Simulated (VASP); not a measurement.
A run of VASP 6.6.1 is set up as follows.

The input INCAR:

```
SYSTEM = NbCu
ALGO = Fast ; EDIFF = 1E-6
ENCUT = 520 ; GGA = PE
ISIF = 2 ; ISMEAR = -1
LASPH = .TRUE. ; LCHARG = .FALSE.
LREAL = .FALSE. ; LWAVE = .FALSE.
NBANDS = 19 ; NELM = 100
PREC = Accurate ; SIGMA = 0.05
```

File KPOINTS:

```
k-points
0
G
  9 9 9
  0 0 0
```

File POSCAR:

```
NbCu
1.0
    0.0000000000      2.5622100000      2.5622100000
    2.5622100000      0.0000000000      2.5622100000
    2.5622100000      2.5622100000      0.0000000000
Nb Cu
1 1
Direct
   -0.0043120000     -0.0053600000      0.0038480000
    0.4939340000      0.4882300000      0.5027310000
```

Potentials or basis: VASP PAW PBE potentials, release 64 (Nb_sv, Cu).

Command:

```sh
$ cat potpaw_PBE.64/Nb_sv/POTCAR potpaw_PBE.64/Cu/POTCAR > POTCAR
$ mpirun -np 1 vasp_std > vasp.out
```

**Question.** What does it give for the band gap on the k mesh?

**Answer.** Zero (bands 12 and 13 overlap by 1.83 eV).

**Question.** Estimate the pressure.

**Answer.** 0.1 GPa.

Forces on the atoms (eV/Å):
```
Nb  -0.101 -0.038 -0.110
Cu   0.101  0.038  0.110
```

Caveat: the cell differs from its parent crystal (atoms moved at random).

The PBE single point behind this (2 atoms in its input) took 11 min on one MPI rank of Intel Xeon 8259CL. The host was shared, so the time is rough.
